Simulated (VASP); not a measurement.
# GaSb (Imm2) in VASP: notebook, part 2 of 2

VASP 6.6.1. The steps go on from the part before.

### Step 4. Single point, LDA

INCAR

```
SYSTEM = GaSb
  PREC = Accurate
  ENCUT = 500
  EDIFF = 1E-6
  ISMEAR = 0
  SIGMA = 0.01
  LREAL = .False.
  LASPH = .True.
  NELM = 120
  ALGO = Normal
  ISIF = 2
  LWAVE = .False.
  LCHARG = .False.
  NBANDS = 16
  GGA_COMPAT = .False.
```

KPOINTS

```
regular mesh
0
Gamma
  10 10 10
  0 0 0
```

POSCAR

```
GaSb
1.0
    0.0158956898      3.0389599747      3.0114157139
    3.0389599747      0.0158956898      3.0114157139
    3.0548556645      3.0548556645      0.0000000000
Ga Sb
1 1
Direct
    0.0007805810      0.0007805810     -0.0007805810
    0.2492194190      0.2492194190      0.2507805810
```

Potentials or basis: VASP PAW LDA potentials, release 64 (Ga_d, Sb).

Run with:

```sh
cat potpaw_LDA.64/Ga_d/POTCAR potpaw_LDA.64/Sb/POTCAR > POTCAR
mpirun -np 1 vasp_std > vasp.out
```

OUTCAR:

```text
SYSTEM = GaSb
   PREC = Accurate
   ENCUT = 500
   EDIFF = 1E-6
   ISMEAR = 0
   LREAL = .False.
   LASPH = .True.
   NELM = 120
   ISIF = 2

 ion  position               nearest neighbor table
   1  0.001  0.001  0.999-   2 2.62   2 2.62   2 2.63   2 2.63
   2  0.249  0.249  0.251-   1 2.62   1 2.62   1 2.63   1 2.63

  LATTYP: Found a body centered orthorhombic cell.
 ALAT       =     4.2752585116
 B/A-ratio  =     1.0105162764
 C/A-ratio  =     1.4087642680

  Lattice vectors:

 A1 = (   3.0389599747,   0.0158956898,  -3.0114157139)
 A2 = (  -3.0389599747,  -0.0158956898,  -3.0114157139)
 A3 = (   0.0158956898,   3.0389599747,   3.0114157139)

Analysis of symmetry for initial positions (statically):
=====================================================================
 Subroutine PRICEL returns:
 Original cell was already a primitive cell.

 Routine SETGRP: Setting up the symmetry group for a
 body centered orthorhombic supercell.

 Subroutine GETGRP returns: Found  4 space group operations
 (whereof  4 operations were pure point group operations)
 out of a pool of  8 trial point group operations.

The static configuration has the point symmetry C_2v.

Analysis of symmetry for dynamics (positions and initial velocities):
=====================================================================
 Subroutine PRICEL returns:
 Original cell was already a primitive cell.

 Routine SETGRP: Setting up the symmetry group for a
 body centered orthorhombic supercell.

 Subroutine GETGRP returns: Found  4 space group operations
 (whereof  4 operations were pure point group operations)
 out of a pool of  8 trial point group operations.

The dynamic configuration has the point symmetry C_2v.

 Subroutine INISYM returns: Found  4 space group operations
 (whereof  4 operations are pure point group operations),
 and found     1 'primitive' translations
[... 111 lines left out ...]
   EFERMI_NEDOS =   21; number of points for ismear=-14 and -15
   IALGO  =     38    algorithm
   IMIX   =      4    mixing-type and parameters
     AMIX     =   0.40;   BMIX     =  1.00
     AMIX_MAG =   1.60;   BMIX_MAG =  1.00
  volume/ion in A,a.u.               =      27.81       187.67
  Fermi-wavevector in a.u.,A,eV,Ry     =   1.123965  2.123986 17.188200  1.263297
  Thomas-Fermi vector in A             =   2.260634
   LORBIT       =      0    0 simple, 1 ext, 2 COOP (PROOUT), +10 PAW based schemes
   GGA     = CA    functional components
   LHFCALC =     F    Hartree Fock is set to
   AEXX    =    0.0000 exact exchange contribution
   IVDW    =     0    specifies the selected vdW correction
   LEPSILON=     F    determine dielectric tensor
   LRPA    =     F    only Hartree local field effects (RPA)
 non-spin polarized calculation
 Gauss-broadening in eV      SIGMA  =   0.01
  energy-cutoff  :      500.00
  volume of cell :       55.62
 maximum number of plane-waves:      1425
   NGX = 15   NGY = 15   NGZ = 15

 number of electron      17.9999989 magnetization

 Free energy of the ion-electron system (eV)
  ---------------------------------------------------
  ext. energy  EPLUGINS =         0.00000000
  ---------------------------------------------------
  free energy    TOTEN  =        -8.67101838 eV

  energy without entropy =       -8.67101838  energy(sigma->0) =       -8.67101838

 E-fermi :   5.0380     XC(G=0):  -9.5217

 val. band max:        5.0048743301   @ k =   0.0000   0.0000   0.0000
 cond. band min:       5.0707858973   @ k =   0.0000   0.0000   0.0000
 fundamental gap:      0.0659115673
 Fermi energy:         5.0379826625

 k-point     1 :       0.0000    0.0000    0.0000
  band No.  band energies     occupation
      1     -10.2240      2.00000
      2     -10.2238      2.00000
      3     -10.2228      2.00000
      4     -10.1702      2.00000
      5     -10.1693      2.00000
      6      -6.7399      2.00000
[... 433 lines left out ...]
      3     -10.2027      2.00000
      4     -10.1799      2.00000
      5     -10.1661      2.00000
      6      -5.0550      2.00000
[... 8 lines left out ...]
     15      15.2748      0.00000
     16      15.4873      0.00000

 [... further k-points ...]

------------------------ aborting loop because EDIFF is reached ----------------------------------------

  FORCE on cell =-STRESS in cart. coord.  units (eV):
  Direction    XX          YY          ZZ          XY          YZ          ZX
  --------------------------------------------------------------------------------------
  -------------------------------------------------------------------------------------
  Total       -0.0882918     -0.0882918      0.0534300     -0.1475259      0.0000000      0.0000000
  in kB       -2.5432688     -2.5432688      1.5390649     -4.2495207      0.0000000      0.0000000
  external PRESSURE =      -1.1824909 kB  Pullay stress =       0.0000000 kB

 VOLUME and BASIS-vectors are now :
 -----------------------------------------------------------------------------
  energy-cutoff  :      500.00
  volume of cell :       55.62
      direct lattice vectors                 reciprocal lattice vectors
     0.015895690  3.038959975  3.011415714    -0.165395093  0.165395093  0.166034864
     3.038959975  0.015895690  3.011415714     0.165395093 -0.165395093  0.166034864
     3.054855664  3.054855664  0.000000000     0.163673854  0.163673854 -0.166034864

 POSITION                                       TOTAL-FORCE (eV/Angst)
 -----------------------------------------------------------------------------------
      3.05486      3.05486      0.00470         0.000000      0.000000     -0.000882
      1.52743      1.52743      1.50101        -0.000000     -0.000000      0.000882
 -----------------------------------------------------------------------------------
    total drift:                                0.000000      0.000000      0.000389

  FREE ENERGIE OF THE ION-ELECTRON SYSTEM (eV)
  ---------------------------------------------------
  free  energy   TOTEN  =        -8.6710183832 eV

  energy  without entropy=       -8.6710183830  energy(sigma->0) =       -8.67101838
```

stdout:

```text
POSCAR found type information on POSCAR GaSb
 POSCAR found :  2 types and       2 ions
 scaLAPACK will be used
 LDA part: xc-table for (Slater(with rela. corr.)+CA(PZ))
 , standard interpolation
 POSCAR, INCAR and KPOINTS ok, starting setup
 FFT: planning ... GRIDC
 FFT: planning ... GRID_SOFT
 FFT: planning ... GRID
 WAVECAR not read
 entering main loop
```

Wall time 70 s (1 thread of Intel Xeon 8259CL, shared host); peak memory 0.27 GiB.

Results:

```
Free energy            : -8.6710 eV
Pressure               : -0.1 GPa
Band gap on the k mesh : 0.07 eV
```

Caveat: semilocal functionals underestimate gaps, and a narrow one can read as zero; spin-orbit coupling is left out, which moves the levels of the heavy elements. A k mesh can miss the band edges.
